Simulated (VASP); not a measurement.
A run of VASP 6.6.1 is set up as follows.

File INCAR:

```
SYSTEM = ScAsSe4
  PREC = Accurate
  ENCUT = 500
  EDIFF = 1E-6
  ISMEAR = 0
  SIGMA = 0.15
  LREAL = .False.
  LASPH = .True.
  NELM = 120
  ALGO = Normal
  ISIF = 2
  LWAVE = .False.
  LCHARG = .False.
  GGA = PE
  NBANDS = 29
  GGA_COMPAT = .False.
```

KPOINTS

```
Automatic mesh
0
Gamma
  3 3 2
  0 0 0
```

File POSCAR:

```
ScAsSe4
1.0
    3.5486463710      0.0000000000      0.0000000000
    0.0000000000      3.5486463710      0.0000000000
    0.0000000000      0.0000000000     10.3064545054
Sc As Se
1 1 4
Direct
    0.0000000000      0.0000000000      0.0000000000
    0.5000000000      0.5000000000      0.5000000000
    0.5000000000      0.5000000000      0.1242042337
    0.0000000000      0.0000000000      0.6523382498
    0.0000000000      0.0000000000      0.3476617502
    0.5000000000      0.5000000000      0.8757957663
```

Potentials or basis: VASP PAW PBE potentials, release 64 (Sc_sv, As, Se).

Run with:

```console
$ cat potpaw_PBE.64/Sc_sv/POTCAR potpaw_PBE.64/As/POTCAR potpaw_PBE.64/Se/POTCAR > POTCAR
$ mpirun -np 1 vasp_std > vasp.out
```

**Question.** Estimate the pressure.

**Answer.** 0.2 GPa.

**Question.** Estimate the band gap on the k mesh.

**Answer.** Zero (bands 20 and 21 overlap by 0.46 eV).

**Question.** Predict the largest force.

**Answer.** 0.016 eV/Å.

Forces in eV/Å, atoms in the order of the input:
```
Sc   0.000  0.000  0.000
As   0.000  0.000  0.000
Se   0.000  0.000  0.006
Se   0.000  0.000 -0.016
Se   0.000  0.000  0.016
Se   0.000  0.000 -0.006
```

Caveat: the k points lie up to 0.59 Å⁻¹ apart.

The PBE single point behind this (6 atoms in its input) needed 31 s (wall time) on one MPI rank of Intel Xeon 8259CL. The host was shared, so the time is rough.
